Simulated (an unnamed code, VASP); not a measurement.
**Two plane-wave programs on C**

```
C
1.0
     0.00000    2.13410    3.39788
     1.23278    0.00000    3.39788
     1.23278    2.13410    0.00000
C
2
Direct
  0.14034 0.85966 0.14034
  0.85966 0.14034 0.85966
```

Alike in both runs: task single point; functional PBE; dispersion D3(BJ); k mesh 16 × 16 × 16; occupations gaussian, width 0.03 eV; no spin polarisation.

|  | VASP | unnamed code |
| --- | --- | --- |
| version | VASP 6.6.1 | unnamed code |
| potentials or method | VASP PAW PBE potentials, release 64 (C) | scalar-relativistic, plane waves, PAW |
| plane-wave cutoff (eV) | 520 | 520 |
| valence electrons in the cell | 8 | 8 |

The unnamed code gave:

```
gap on the k mesh at the Fermi level (eV) : none
rms of the force components (eV/Å)        : 9.059
```

What did VASP give for the same quantities?

gap on the k mesh at the Fermi level (eV): none; rms of the force components (eV/Å): 9.133.

Atom by atom the forces differ by 0.074 eV/Å (rms over components). A gap of «none» marks a metal or a gap that the smearing closes.

Time and hardware:

- unnamed code: 4.4 s of wall time on 1 thread of an AMD EPYC 9R45 (Zen 5), started by `dft run input.yaml --threads 1 --pin off --max-ram 2048MiB --backend cpu --events-out ev --progress --plain --runs-dir out`.

Each time is that of a single run on a shared host, so it is rough. A time includes anything else that the run computed. The unnamed code was a development build. These times show the scale of the cost.
